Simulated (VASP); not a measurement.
KF:

```xyz
4
Lattice="4.4847 0.0000 0.0000 -2.2424 3.8839 0.0000 0.0000 0.0000 5.2717" Properties=species:S:1:pos:R:3 pbc="T T T"
K     0.0000    2.5893    1.3179
K     2.2424    1.2946    3.9538
F     2.2424    1.2946    1.3179
F     0.0000    2.5893    3.9538
```

Base run:

* Program: VASP 6.6.1
* Functional: r2SCAN
* Potentials or basis: VASP PAW PBE potentials, release 64 (K_sv, F)
* Cutoff: 520 eV
* k mesh: 6 × 6 × 4
* Occupations: gaussian, width 0.01 eV
* Spin: no spin polarisation

Its results: band gap on the k mesh 5.95 eV; pressure 0.0 GPa.

Q: The run is repeated on the same cell with these changes: functional from r2SCAN to PBEsol. What comes out?

A: Band gap on the k mesh 5.41 eV; pressure -0.2 GPa.

Caveats: the PAW data sets were made with another functional, which shifts forces and pressure a little.

A k mesh can miss the band edges.

Wall times with 4 atoms in the input: PBEsol single point, 21 s; r2SCAN single point, 61 s. They ran on one MPI rank of Intel Xeon 6975P-C (Granite Rapids). This isn't a like-for-like benchmark. The hosts were shared, so the times are rough.
